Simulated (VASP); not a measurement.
A run of VASP 6.6.1:

File INCAR:

```
  PREC = Accurate
  ENCUT = 500
  EDIFF = 1E-6
  ISMEAR = -1
  SIGMA = 0.05
  LREAL = False
  LASPH = True
  NELM = 120
  ALGO = Normal
  ISIF = 2
  LWAVE = False
  LCHARG = False
  GGA = CA
  NBANDS = 11
  GGA_COMPAT = False
```

File KPOINTS:

```
Automatic mesh
0
Gamma
  14 14 14
```

POSCAR

```
Sr
1.0
    0.0000000000      2.2918305101      2.2918305101
    2.2918305101      0.0000000000      2.2918305101
    2.2918305101      2.2918305101      0.0000000000
Sr
1
Direct
    0.0000000000      0.0000000000      0.0000000000
```

Potentials or basis: VASP PAW LDA potentials, release 64 (Sr_sv).

The run is started by

```sh
$ cat potpaw_LDA.64/Sr_sv/POTCAR > POTCAR
$ mpirun -np 1 vasp_std > vasp.out
```

Hardware: 1 thread of Intel(R) Xeon(R) Processor (Emerald Rapids) (shared host).

Task: Estimate the wall time of this run.

Result: It took 11 s on 1 thread of Intel(R) Xeon(R) Processor (Emerald Rapids) (shared host), peak memory 0.14 GiB. Counts: scf iterations 11, k points 104.
